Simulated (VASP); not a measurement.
# TeWSe (r.a) in VASP: single point with PBEsol+D4

Aim: the single point of TeWSe (r.a) with PBEsol+D4.

Everything below comes from runs of VASP 6.6.1. Logs are shortened: lines on timing, memory, paths and dates and some standing lists are left out, and cuts for length are marked.

## (1) The cell of the first run

The cell holds a slab with vacuum, 3 atoms: a = 3.315 Å, b = 3.315 Å, c = 26.280 Å, α = 90.00°, β = 90.00°, γ = 120.00°.

## (2) Single point, PBEsol+D4

Contents of INCAR:

```
PREC = Accurate ; ENCUT = 400
EDIFF = 1E-6 ; ISMEAR = 0
SIGMA = 0.04 ; LREAL = False
LASPH = True ; NELM = 120
ALGO = Normal ; ISIF = 2
LWAVE = False ; LCHARG = False
LDIPOL = True ; IDIPOL = 3
DIPOL = 0.5 0.5 0.358 ; GGA = PS
IVDW = 13 ; NBANDS = 20
GGA_COMPAT = False ; NELMDL = -8
```

Contents of KPOINTS:

```
Automatic mesh
0
Gamma
  12 12 1
```

Contents of POSCAR:

```
TeWSe
1.0
    3.3146613598      0.0000000000      0.0000000000
   -1.6573306799      2.8705809425      0.0000000000
    0.0000000000      0.0000000000     26.2800000000
Se W Te
1 1 1
Direct
    0.6666666667      0.3333333333      0.2928171322
    0.3333333333      0.6666666667      0.3552891192
    0.6666666667      0.3333333333      0.4272148546
```

Potentials or basis: VASP PAW PBE potentials, release 64 (Se, W_sv, Te).

Command:

```console
cat potpaw_PBE.64/Se/POTCAR potpaw_PBE.64/W_sv/POTCAR potpaw_PBE.64/Te/POTCAR > POTCAR
mpirun -np 1 vasp_std > vasp.out
```

OUTCAR:

```text
PREC = Accurate
   ENCUT = 400
   EDIFF = 1E-6
   ISMEAR = 0
   LREAL = False
   LASPH = True
   NELM = 120
   ISIF = 2
   GGA = PS
   IVDW = 13
   NELMDL = -8

 ion  position               nearest neighbor table
   1  0.667  0.333  0.293-   2 2.52   2 2.52   2 2.52
   2  0.333  0.667  0.355-   1 2.52   1 2.52   1 2.52   3 2.69   3 2.69   3 2.69
   3  0.667  0.333  0.427-   2 2.69   2 2.69   2 2.69

  LATTYP: Found a hexagonal cell.
 ALAT       =     3.3146613598
 C/A-ratio  =     7.9284117282

  Lattice vectors:

 A1 = (   3.3146613598,   0.0000000000,   0.0000000000)
 A2 = (  -1.6573306799,   2.8705809425,   0.0000000000)
 A3 = (   0.0000000000,   0.0000000000,  26.2800000000)

Analysis of symmetry for initial positions (statically):
=====================================================================
 Subroutine PRICEL returns:
 Original cell was already a primitive cell.

 Routine SETGRP: Setting up the symmetry group for a
 hexagonal supercell.

 Subroutine GETGRP returns: Found  6 space group operations
 (whereof  6 operations were pure point group operations)
 out of a pool of 24 trial point group operations.

The static configuration has the point symmetry C_3v.

Analysis of symmetry for dynamics (positions and initial velocities):
=====================================================================
 Subroutine PRICEL returns:
 Original cell was already a primitive cell.

 Routine SETGRP: Setting up the symmetry group for a
 hexagonal supercell.

 Subroutine GETGRP returns: Found  6 space group operations
 (whereof  6 operations were pure point group operations)
 out of a pool of 24 trial point group operations.

The dynamic configuration has the point symmetry C_3v.

 Subroutine INISYM returns: Found  6 space group operations
 (whereof  6 operations are pure point group operations),
 and found     1 'primitive' translations

----------------------------------------------------------------------------------------

                                     Primitive cell

  volume of cell :     250.0543

  direct lattice vectors                    reciprocal lattice vectors
     3.314661360  0.000000000  0.000000000     0.301689944  0.174180770  0.000000000
    -1.657330680  2.870580943  0.000000000     0.000000000  0.348361541  0.000000000
     0.000000000  0.000000000 26.280000000     0.000000000  0.000000000  0.038051750

  length of vectors
     3.314661360  3.314661360 26.280000000     0.348361541  0.348361541  0.038051750

  position of ions in fractional coordinates (direct lattice)
     0.666666667  0.333333333  0.292817132
     0.333333333  0.666666667  0.355289119
     0.666666667  0.333333333  0.427214855

  ion indices of the primitive-cell ions
   primitive index   ion index
                 1           1
                 2           2
                 3           3

----------------------------------------------------------------------------------------

 KPOINTS: Automatic mesh

Automatic generation of k-mesh.
 Grid dimensions read from file:
 generate k-points for:   12   12    1

 Generating k-lattice:

  Cartesian coordinates                     Fractional coordinates (reciprocal lattice)
     0.025140829  0.014515064  0.000000000     0.083333333  0.000000000  0.000000000
     0.000000000  0.029030128  0.000000000     0.000000000  0.083333333  0.000000000
     0.000000000  0.000000000  0.038051750     0.000000000  0.000000000  1.000000000

  Length of vectors
     0.029030128  0.029030128  0.038051750

  Shift w.r.t. Gamma in fractional coordinates (k-lattice)
     0.000000000  0.000000000  0.000000000

 Subroutine IBZKPT returns following result:
 ===========================================

 Found     19 irreducible k-points:

 Following reciprocal coordinates:
            Coordinates               Weight
  0.000000  0.000000  0.000000      1.000000
  0.083333  0.000000  0.000000      6.000000
  0.166667  0.000000  0.000000      6.000000
  0.250000  0.000000  0.000000      6.000000
  0.333333  0.000000  0.000000      6.000000
  0.416667  0.000000  0.000000      6.000000
[... 11 lines left out ...]
  0.333333  0.250000  0.000000     12.000000
  0.333333  0.333333  0.000000      2.000000
   k-points           NKPTS =     19   k-points in BZ     NKDIM =     19   number of bands    NBANDS=     20
   number of dos      NEDOS =    301   number of ions     NIONS =      3
   total plane-waves  NPLWV = 103680
   dimension x,y,z NGX =    24 NGY =   24 NGZ =  180
   dimension x,y,z NGXF=    48 NGYF=   48 NGZF=  360
   ions per type =               1   1   1
   NGX,Y,Z   is equivalent  to a cutoff of  12.04, 12.04, 11.39 a.u.
   NGXF,Y,Z  is equivalent  to a cutoff of  24.07, 24.07, 22.77 a.u.
 SYSTEM =  unknown system
   PREC   = accura    normal or accurate (medium, high low for compatibility)
   ISTART =      0    job   : 0-new  1-cont  2-samecut
   ICHARG =      2    charge: 1-file 2-atom 10-const
   ISPIN  =      1    spin polarized calculation?
   LNONCOLLINEAR =      F non collinear calculations
   LSORBIT =      F    spin-orbit coupling
   LASPH  =      T    aspherical Exc in radial PAW
   ENCUT  =  400.0 eV  29.40 Ry    5.42 a.u.   5.41  5.41 42.86*2*pi/ulx,y,z
   NELM   =    120;   NELMIN=  2; NELMDL= -8     # of ELM steps
   EDIFF  = 0.1E-05   stopping-criterion for ELM
   LREAL  =      F    real-space projection
   EDIFFG = 0.1E-04   stopping-criterion for IOM
   NSW    =      0    number of steps for IOM
   IBRION =     -1    ionic relax: 0-MD 1-quasi-New 2-CG
   NFREE  =      0    steps in history (QN), initial steepest desc. (CG)
   ISIF   =      2    stress and relaxation
   ISYM   =      2    0-nonsym 1-usesym 2-fastsym
   POTIM  = 0.5000    time-step for ionic-motion
   TEBEG  =    0.0;   TEEND  =   0.0 temperature during run
   PSTRESS=    0.0 pullay stress
   NELECT =      26.0000    total number of electrons
   NUPDOWN=      -1.0000    fix difference up-down
   EMIN   =  10.00;   EMAX   =-10.00  energy-range for DOS
   EFERMI =   0.00;   METHOD = LEGACY
   ISMEAR =     0;   SIGMA  =   0.04  broadening in eV -4-tet -1-fermi 0-gaus
   EFERMI_NEDOS =   21; number of points for ismear=-14 and -15
   IALGO  =     38    algorithm
   IMIX   =      4    mixing-type and parameters
     AMIX     =   0.40;   BMIX     =  1.00
     AMIX_MAG =   1.60;   BMIX_MAG =  1.00
  volume/ion in A,a.u.               =      83.35       562.48
  Fermi-wavevector in a.u.,A,eV,Ry     =   0.769818  1.454744  8.063073  0.592619
  Thomas-Fermi vector in A             =   1.870888
   LORBIT       =      0    0 simple, 1 ext, 2 COOP (PROOUT), +10 PAW based schemes
   GGA     = PS    functional components
   LHFCALC =     F    Hartree Fock is set to
   AEXX    =    0.0000 exact exchange contribution
   IVDW    =    13    specifies the selected vdW correction
   LEPSILON=     F    determine dielectric tensor
   LRPA    =     F    only Hartree local field effects (RPA)
 non-spin polarized calculation
 Gauss-broadening in eV      SIGMA  =   0.04
  energy-cutoff  :      400.00
  volume of cell :      250.05
 maximum number of plane-waves:      4609
 NGX is ok and might be reduce to    24
   NGX = 11   NGY = 11   NGZ = 85

 dipolmoment           0.000000      0.000000      0.000003 electrons x Angstroem

 number of electron      25.9999998 magnetization

 dipolmoment           0.000000      0.000000     -0.035910 electrons x Angstroem

 Free energy of the ion-electron system (eV)
  ---------------------------------------------------
  ext. energy  EPLUGINS =         0.00000000
  ---------------------------------------------------
  free energy    TOTEN  =       -22.01264045 eV

  energy without entropy =      -22.01264045  energy(sigma->0) =      -22.01264045

 E-fermi :  -1.4140     XC(G=0):  -3.2457

 val. band max:       -1.7592662232   @ k =   0.3333   0.3333   0.0000
 cond. band min:      -0.2903143258   @ k =   0.1667   0.1667   0.0000
 fundamental gap:      1.4689518974
 Fermi energy:        -1.4139673969

 k-point     1 :       0.0000    0.0000    0.0000
  band No.  band energies     occupation
      1     -75.4866      2.00000
      2     -39.7919      2.00000
      3     -39.6105      2.00000
      4     -39.6105      2.00000
      5     -16.1046      2.00000
      6     -14.6835      2.00000
[... 12 lines left out ...]
     19       3.0680      0.00000
     20       3.1924      0.00000

 k-point     2 :       0.0833    0.0000    0.0000
  band No.  band energies     occupation
      1     -75.4860      2.00000
      2     -39.7890      2.00000
      3     -39.6251      2.00000
      4     -39.6139      2.00000
      5     -16.0014      2.00000
      6     -14.6013      2.00000
[... 12 lines left out ...]
     19       3.2780      0.00000
     20       3.3227      0.00000

 k-point     3 :       0.1667    0.0000    0.0000
  band No.  band energies     occupation
      1     -75.4843      2.00000
      2     -39.7813      2.00000
      3     -39.6649      2.00000
      4     -39.6233      2.00000
      5     -15.7096      2.00000
      6     -14.3547      2.00000
[... 12 lines left out ...]
     19       3.6724      0.00000
     20       3.7089      0.00000

 k-point     4 :       0.2500    0.0000    0.0000
  band No.  band energies     occupation
      1     -75.4819      2.00000
      2     -39.7706      2.00000
      3     -39.7188      2.00000
      4     -39.6361      2.00000
      5     -15.2866      2.00000
      6     -13.9457      2.00000
[... 314 lines left out ...]
 k-point    18 :       0.3333    0.2500    0.0000
  band No.  band energies     occupation
      1     -75.4764      2.00000
      2     -39.7880      2.00000
      3     -39.7453      2.00000
      4     -39.7236      2.00000
      5     -14.1835      2.00000
      6     -12.2350      2.00000
[... 12 lines left out ...]
     19       4.8648      0.00000
     20       6.0599      0.00000

 k-point    19 :       0.3333    0.3333    0.0000
  band No.  band energies     occupation
      1     -75.4761      2.00000
      2     -39.7709      2.00000
      3     -39.7496      2.00000
      4     -39.7439      2.00000
      5     -14.1179      2.00000
      6     -12.0853      2.00000
[... 12 lines left out ...]
     19       4.3179      0.00000
     20       6.4295      0.00000

------------------------ aborting loop because EDIFF is reached ----------------------------------------

 vacuum level on the upper side and lower side of the slab       (xc-potential included)        -0.342         0.325

  DFT-D4 for vdW energy calculation

  Edisp (eV):   -0.65586

  FORCE on cell =-STRESS in cart. coord.  units (eV):
  Direction    XX          YY          ZZ          XY          YZ          ZX
  --------------------------------------------------------------------------------------
  -------------------------------------------------------------------------------------
  Total       1.21070     1.21070     0.25110     0.00000     0.00000     0.00000
  in kB       7.75734     7.75734     1.60890     0.00000     0.00000     0.00000
  external pressure =        5.71 kB  Pullay stress =        0.00 kB

 VOLUME and BASIS-vectors are now :
 -----------------------------------------------------------------------------
  energy-cutoff  :      400.00
  volume of cell :      250.05
      direct lattice vectors                 reciprocal lattice vectors
     3.314661360  0.000000000  0.000000000     0.301689944  0.174180770  0.000000000
    -1.657330680  2.870580943  0.000000000     0.000000000  0.348361541  0.000000000
     0.000000000  0.000000000 26.280000000     0.000000000  0.000000000  0.038051750

 POSITION                                       TOTAL-FORCE (eV/Angst)
 -----------------------------------------------------------------------------------
      1.65733      0.95686      7.69523        -0.000000      0.000000     -0.056781
     -0.00000      1.91372      9.33700        -0.000000     -0.000000     -0.034076
      1.65733      0.95686     11.22721         0.000000      0.000000      0.090857
 -----------------------------------------------------------------------------------
    total drift:                                0.000000     -0.000000     -0.000222

  FREE ENERGIE OF THE ION-ELECTRON SYSTEM (eV)
  ---------------------------------------------------
  free  energy   TOTEN  =       -22.6684975403 eV

  energy  without entropy=      -22.6684975403  energy(sigma->0) =      -22.66849754

 vacuum level on the upper side and lower side of the slab         2.845         3.528
```

Run time: 2.8 min. Hardware: 1 thread of AMD EPYC 7R43 (Zen 3), shared host; peak memory 0.3 GiB.

Results:

* Free energy: -22.6685 eV
* Largest force: 0.091 eV/Å
* Band gap on the k mesh: 1.47 eV, indirect (least direct gap 1.76 eV)
* Dispersion energy per atom: -0.219 eV

Forces on the atoms (eV/Å):
```
Se   0.000  0.000 -0.057
W    0.000  0.000 -0.034
Te   0.000  0.000  0.091
```

Levels at points of the mesh, in eV from the valence-band top:
| k point | band 10 | band 11 | band 12 | band 13 | band 14 | band 15 | band 16 | band 17 |
| --- | --- | --- | --- | --- | --- | --- | --- | --- |
| (0.00, 0.00, 0.00) | -2.03 | -0.61 | -0.61 | -0.46 | 3.18 | 3.18 | 3.97 | 4.15 |
| (0.50, 0.00, 0.00) | -2.66 | -2.12 | -0.96 | -0.28 | 2.37 | 2.53 | 3.58 | 4.31 |

Caveat: the PAW data sets were made with another functional, which shifts forces and pressure a little; spin-orbit coupling is left out, which moves the levels of the heavy elements.
